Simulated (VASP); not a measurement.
# Cu5Au (P-62m) in VASP: single point with r2SCAN

Aim: the single point of Cu5Au with r2SCAN.

Everything below comes from runs of VASP 6.6.1. Logs are shortened: lines on timing, memory, paths and dates and some standing lists are left out, and cuts for length are marked.

**1. The cell of the first run**

The structure is hexagonal, space group P-62m (No. 189). The conventional cell has a = 4.525 Å, b = 4.525 Å, c = 4.251 Å, α = 90.00°, β = 90.00°, γ = 120.00°. Cu (site symmetry m2m) has 10 Cu at 2.56 to 2.73 Å and 2 Au at 2.65 Å within 3.4 Å. Cu (site symmetry -6) has 9 Cu at 2.59 to 2.61 Å and 3 Au at 2.61 Å within 3.4 Å. Within 3.4 Å of Au (site symmetry -62m) lie 12 Cu at 2.61 to 2.65 Å.

**2. Single point, r2SCAN**

POSCAR

```
Cu5Au
1.0
    0.0000000000      0.0000000000      4.2507431222
    3.9185757157      2.2623907443      0.0000000000
   -3.9185757157      2.2623907443      0.0000000000
Cu Au
5 1
Direct
    0.2500000000      0.3485018981      0.3333333333
    0.2500000000      0.6514981019     -0.0151685647
    0.2500000000      0.0000000000      0.6818352314
    0.7500000000      0.3333333333      1.0000000000
    0.7500000000      0.6666666667      0.6666666667
    0.7500000000      0.0000000000      0.3333333333
```

INCAR.step1

```
SYSTEM = Cu5Au
  ALGO = Normal
  EDIFF = 1E-4
  ENCUT = 520
  GGA = PE
  ISMEAR = 0
  LASPH = .TRUE.
  LCHARG = .FALSE.
  LREAL = .FALSE.
  LWAVE = .TRUE.
  NBANDS = 42
  NELM = 100
  PREC = Accurate
  SIGMA = 0.1
```

INCAR.step2

```
SYSTEM = Cu5Au
  ALGO = Normal
  EDIFF = 1E-6
  ENCUT = 520
  ISIF = 2
  ISMEAR = 0
  ISTART = 1
  LASPH = .TRUE.
  LCHARG = .FALSE.
  LMIXTAU = .TRUE.
  LREAL = .FALSE.
  LWAVE = .FALSE.
  METAGGA = R2SCAN
  NBANDS = 42
  NELM = 100
  PREC = Accurate
  SIGMA = 0.1
```

KPOINTS

```
k-points
0
G
  8 12 12
  0 0 0
```

Potentials or basis: VASP PAW PBE potentials, release 64 (Cu, Au).

Run with:

```sh
cat potpaw_PBE.64/Cu/POTCAR potpaw_PBE.64/Au/POTCAR > POTCAR
cp INCAR.step1 INCAR
mpirun -np 1 vasp_std > vasp.out
cp INCAR.step2 INCAR
mpirun -np 1 vasp_std > vasp.out
```

OUTCAR:

```text
SYSTEM = Cu5Au
   EDIFF = 1E-6
   ENCUT = 520
   ISIF = 2
   ISMEAR = 0
   ISTART = 1
   LASPH = .TRUE.
   LREAL = .FALSE.
   METAGGA = R2SCAN
   NELM = 100
   PREC = Accurate

 ion  position               nearest neighbor table
   1  0.250  0.349  0.333-   2 2.56   3 2.56   3 2.56   2 2.56   4 2.59   4 2.59   5 2.59   5 2.59
                             6 2.65   6 2.65   3 2.73   2 2.73
   2  0.250  0.651  0.985-   1 2.56   3 2.56   3 2.56   1 2.56   4 2.59   4 2.59   5 2.59   5 2.59
                             6 2.65   6 2.65   3 2.73   1 2.73
   3  0.250  0.000  0.682-   2 2.56   1 2.56   1 2.56   2 2.56   5 2.59   5 2.59   4 2.59   4 2.59
                             6 2.65   6 2.65   2 2.73   1 2.73
   4  0.750  0.333  0.000-   1 2.59   1 2.59   2 2.59   2 2.59   3 2.59   3 2.59   6 2.61   5 2.61
                             5 2.61   6 2.61   6 2.61   5 2.61
   5  0.750  0.667  0.667-   3 2.59   3 2.59   2 2.59   2 2.59   1 2.59   1 2.59   4 2.61   6 2.61
                             6 2.61   4 2.61   6 2.61   4 2.61
   6  0.750  0.000  0.333-   4 2.61   5 2.61   5 2.61   4 2.61   5 2.61   4 2.61   2 2.65   2 2.65
                             1 2.65   1 2.65   3 2.65   3 2.65

  LATTYP: Found a hexagonal cell.
 ALAT       =     4.5247814886
 C/A-ratio  =     0.9394361104

  Lattice vectors:

 A1 = (   3.9185757157,   2.2623907443,   0.0000000000)
 A2 = (  -3.9185757157,   2.2623907443,   0.0000000000)
 A3 = (   0.0000000000,   0.0000000000,   4.2507431222)

Analysis of symmetry for initial positions (statically):
=====================================================================
 Subroutine PRICEL returns:
 Original cell was already a primitive cell.

 Routine SETGRP: Setting up the symmetry group for a
 hexagonal supercell.

 Subroutine GETGRP returns: Found 12 space group operations
 (whereof  2 operations were pure point group operations)
 out of a pool of 24 trial point group operations.

The static configuration has the point symmetry C_1h.
 The point group associated with its full space group is D_3h.

Analysis of symmetry for dynamics (positions and initial velocities):
=====================================================================
 Subroutine PRICEL returns:
 Original cell was already a primitive cell.

 Routine SETGRP: Setting up the symmetry group for a
 hexagonal supercell.

 Subroutine GETGRP returns: Found 12 space group operations
 (whereof  2 operations were pure point group operations)
 out of a pool of 24 trial point group operations.

The dynamic configuration has the point symmetry C_1h.
 The point group associated with its full space group is D_3h.

 Subroutine INISYM returns: Found 12 space group operations
 (whereof  2 operations are pure point group operations),
 and found     1 'primitive' translations

----------------------------------------------------------------------------------------

                                     Primitive cell

  volume of cell :      75.3686

  direct lattice vectors                    reciprocal lattice vectors
     0.000000000  0.000000000  4.250743122     0.000000000  0.000000000  0.235252983
     3.918575716  2.262390744  0.000000000     0.127597381  0.221005147  0.000000000
    -3.918575716  2.262390744  0.000000000    -0.127597381  0.221005147  0.000000000

  length of vectors
     4.250743122  4.524781489  4.524781489     0.235252983  0.255194763  0.255194763

  position of ions in fractional coordinates (direct lattice)
     0.250000000  0.348501898  0.333333333
     0.250000000  0.651498102  0.984831435
     0.250000000  1.000000000  0.681835231
     0.750000000  0.333333333  1.000000000
     0.750000000  0.666666667  0.666666667
     0.750000000  1.000000000  0.333333333

  ion indices of the primitive-cell ions
   primitive index   ion index
                 1           1
                 2           2
                 3           3
                 4           4
                 5           5
                 6           6

----------------------------------------------------------------------------------------

 KPOINTS: k-points

Automatic generation of k-mesh.
 Grid dimensions read from file:
 generate k-points for:    8   12   12

 Generating k-lattice:

  Cartesian coordinates                     Fractional coordinates (reciprocal lattice)
     0.000000000  0.000000000  0.029406623     0.125000000  0.000000000  0.000000000
     0.010633115  0.018417096  0.000000000     0.000000000  0.083333333 -0.000000000
    -0.010633115  0.018417096  0.000000000     0.000000000 -0.000000000  0.083333333

  Length of vectors
     0.029406623  0.021266230  0.021266230

  Shift w.r.t. Gamma in fractional coordinates (k-lattice)
     0.000000000  0.000000000  0.000000000

 Subroutine IBZKPT returns following result:
 ===========================================

 Found     95 irreducible k-points:

 Following reciprocal coordinates:
            Coordinates               Weight
  0.000000  0.000000  0.000000      1.000000
  0.125000  0.000000  0.000000      2.000000
  0.250000  0.000000  0.000000      2.000000
  0.375000  0.000000  0.000000      2.000000
  0.500000  0.000000  0.000000      1.000000
  0.000000  0.083333  0.000000      6.000000
[... 16 lines left out ...]
  0.250000  0.333333  0.000000     12.000000
  0.375000  0.333333  0.000000     12.000000
 [... further k-points ...]
   k-points           NKPTS =     95   k-points in BZ     NKDIM =     95   number of bands    NBANDS=     42
   number of dos      NEDOS =    301   number of ions     NIONS =      6
   total plane-waves  NPLWV =  41472
   dimension x,y,z NGX =    32 NGY =   36 NGZ =   36
   dimension x,y,z NGXF=    64 NGYF=   72 NGZF=   72
   ions per type =               5   1
   NGX,Y,Z   is equivalent  to a cutoff of  12.52, 13.23, 13.23 a.u.
   NGXF,Y,Z  is equivalent  to a cutoff of  25.03, 26.45, 26.45 a.u.
 SYSTEM =  Cu5Au
   PREC   = accura    normal or accurate (medium, high low for compatibility)
   ISTART =      1    job   : 0-new  1-cont  2-samecut
   ICHARG =      0    charge: 1-file 2-atom 10-const
   ISPIN  =      1    spin polarized calculation?
   LNONCOLLINEAR =      F non collinear calculations
   LSORBIT =      F    spin-orbit coupling
   LASPH  =      T    aspherical Exc in radial PAW
   ENCUT  =  520.0 eV  38.22 Ry    6.18 a.u.   7.90  8.41  8.41*2*pi/ulx,y,z
   NELM   =    100;   NELMIN=  2; NELMDL=  0     # of ELM steps
   EDIFF  = 0.1E-05   stopping-criterion for ELM
   LREAL  =      F    real-space projection
   EDIFFG = 0.1E-04   stopping-criterion for IOM
   NSW    =      0    number of steps for IOM
   IBRION =     -1    ionic relax: 0-MD 1-quasi-New 2-CG
   NFREE  =      0    steps in history (QN), initial steepest desc. (CG)
   ISIF   =      2    stress and relaxation
   ISYM   =      2    0-nonsym 1-usesym 2-fastsym
   POTIM  = 0.5000    time-step for ionic-motion
   TEBEG  =    0.0;   TEEND  =   0.0 temperature during run
   PSTRESS=    0.0 pullay stress
   NELECT =      66.0000    total number of electrons
   NUPDOWN=      -1.0000    fix difference up-down
   EMIN   =  10.00;   EMAX   =-10.00  energy-range for DOS
   EFERMI =   0.00;   METHOD = LEGACY
   ISMEAR =     0;   SIGMA  =   0.10  broadening in eV -4-tet -1-fermi 0-gaus
   EFERMI_NEDOS =   21; number of points for ismear=-14 and -15
   IALGO  =     38    algorithm
   IMIX   =      4    mixing-type and parameters
     AMIX     =   0.40;   BMIX     =  1.00
     AMIX_MAG =   1.60;   BMIX_MAG =  1.00
  volume/ion in A,a.u.               =      12.56        84.77
  Fermi-wavevector in a.u.,A,eV,Ry     =   1.566243  2.959771 33.376699  2.453118
  Thomas-Fermi vector in A             =   2.668600
   LORBIT       =      0    0 simple, 1 ext, 2 COOP (PROOUT), +10 PAW based schemes
   METAGGA = R2SCAN    functional components
   LHFCALC =     F    Hartree Fock is set to
   AEXX    =    0.0000 exact exchange contribution
   IVDW    =     0    specifies the selected vdW correction
   LEPSILON=     F    determine dielectric tensor
   LRPA    =     F    only Hartree local field effects (RPA)
 non-spin polarized calculation
 Gauss-broadening in eV      SIGMA  =   0.10
  energy-cutoff  :      520.00
  volume of cell :       75.37
 maximum number of plane-waves:      2085
 NGX is ok and might be reduce to    32

 number of electron      66.0000118 magnetization

 Free energy of the ion-electron system (eV)
  ---------------------------------------------------
  ext. energy  EPLUGINS =         0.00000000
  ---------------------------------------------------
  free energy    TOTEN  =      -104.76255036 eV

  energy without entropy =     -104.75419497  energy(sigma->0) =     -104.75837267

 E-fermi :   8.0163     XC(G=0): -13.7761

 val. band max:        8.0006260157   @ k =   0.2500   0.4167   0.0000
 cond. band min:       8.0321194307   @ k =   0.0000   0.5000   0.0000
 fundamental gap:      0.0314934150
 Fermi energy:         8.0163188631

 k-point     1 :       0.0000    0.0000    0.0000
  band No.  band energies     occupation
      1      -1.9211      2.00000
      2       1.5364      2.00000
      3       2.2520      2.00000
      4       2.2520      2.00000
      5       2.4687      2.00000
      6       2.4687      2.00000
[... 34 lines left out ...]
     41      18.6175      0.00000
     42      18.8016      0.00000

 k-point     2 :       0.1250    0.0000    0.0000
  band No.  band energies     occupation
      1      -1.7750      2.00000
      2       1.5423      2.00000
      3       2.2624      2.00000
      4       2.2624      2.00000
      5       2.4885      2.00000
      6       2.4885      2.00000
[... 34 lines left out ...]
     41      17.7323      0.00000
     42      17.7323      0.00000

 k-point     3 :       0.2500    0.0000    0.0000
  band No.  band energies     occupation
      1      -1.3502      2.00000
      2       1.4937      2.00000
      3       2.2982      2.00000
      4       2.2982      2.00000
      5       2.5211      2.00000
      6       2.5211      2.00000
[... 34 lines left out ...]
     41      16.3946      0.00000
     42      16.3946      0.00000

 k-point     4 :       0.3750    0.0000    0.0000
  band No.  band energies     occupation
      1      -0.7078      2.00000
      2       1.1793      2.00000
      3       2.3568      2.00000
      4       2.3568      2.00000
      5       2.5219      2.00000
      6       2.5219      2.00000
[... 844 lines left out ...]
     41      16.1994      0.00000
     42      16.8255      0.00000

 k-point    23 :       0.2500    0.3333    0.0000
  band No.  band energies     occupation
      1      -0.1969      2.00000
      2       1.6733      2.00000
      3       2.0410      2.00000
      4       2.0734      2.00000
      5       2.2824      2.00000
      6       2.4855      2.00000
[... 34 lines left out ...]
     41      16.7811      0.00000
     42      18.6476      0.00000

 k-point    24 :       0.3750    0.3333    0.0000
  band No.  band energies     occupation
      1       0.3890      2.00000
      2       1.5923      2.00000
      3       1.9064      2.00000
      4       2.1084      2.00000
      5       2.3107      2.00000
      6       2.5044      2.00000
[... 34 lines left out ...]
     41      18.5789      0.00000
     42      19.3580      0.00000

 [... further k-points ...]

------------------------ aborting loop because EDIFF is reached ----------------------------------------

  FORCE on cell =-STRESS in cart. coord.  units (eV):
  Direction    XX          YY          ZZ          XY          YZ          ZX
  --------------------------------------------------------------------------------------
  -------------------------------------------------------------------------------------
  Total        0.2407448      0.2407448      0.2649921     -0.0000000     -0.0000000      0.0000000
  in kB        5.1177228      5.1177228      5.6331688     -0.0000000     -0.0000000      0.0000000
  external PRESSURE =       5.2895381 kB  Pullay stress =       0.0000000 kB

 VOLUME and BASIS-vectors are now :
 -----------------------------------------------------------------------------
  energy-cutoff  :      520.00
  volume of cell :       75.37
      direct lattice vectors                 reciprocal lattice vectors
     0.000000000  0.000000000  4.250743122     0.000000000  0.000000000  0.235252983
     3.918575716  2.262390744  0.000000000     0.127597381  0.221005147  0.000000000
    -3.918575716  2.262390744  0.000000000    -0.127597381  0.221005147  0.000000000

 POSITION                                       TOTAL-FORCE (eV/Angst)
 -----------------------------------------------------------------------------------
      0.05944      1.54258      1.06269        -0.003986     -0.002301      0.000000
     -1.30619      3.70202      1.06269         0.000000      0.004602      0.000000
     -2.67182      1.54258      1.06269         0.003986     -0.002301      0.000000
      1.30619      0.75413      3.18806         0.000000      0.000000      0.000000
      0.00000      3.01652      3.18806         0.000000      0.000000     -0.000000
     -1.30619      0.75413      3.18806         0.000000      0.000000      0.000000
 -----------------------------------------------------------------------------------
    total drift:                                0.000000      0.000096      0.000000

  FREE ENERGIE OF THE ION-ELECTRON SYSTEM (eV)
  ---------------------------------------------------
  free  energy   TOTEN  =      -104.7625503650 eV

  energy  without entropy=     -104.7541949733  energy(sigma->0) =     -104.75837267
```

Wall time 23 min (1 thread of Oxide Virtual Turin-like, shared host); peak memory 0.34 GiB.

Results:

```
Free energy            : -104.7626 eV
Pressure               : 0.5 GPa
Largest force          : 0.005 eV/Å
Band gap on the k mesh : zero (bands 33 and 34 overlap by 4.74 eV)
```

Forces on the atoms (eV/Å):
```
Cu  -0.004 -0.002  0.000
Cu   0.000  0.005  0.000
Cu   0.004 -0.002  0.000
Cu   0.000  0.000  0.000
Cu   0.000  0.000  0.000
Au   0.000  0.000  0.000
```

Caveat: the PAW data sets were made with another functional, which shifts forces and pressure a little; spin-orbit coupling is left out, which moves the levels of the heavy elements.

The gap in the log of VASP goes by the Fermi energy; the results here count the filled bands.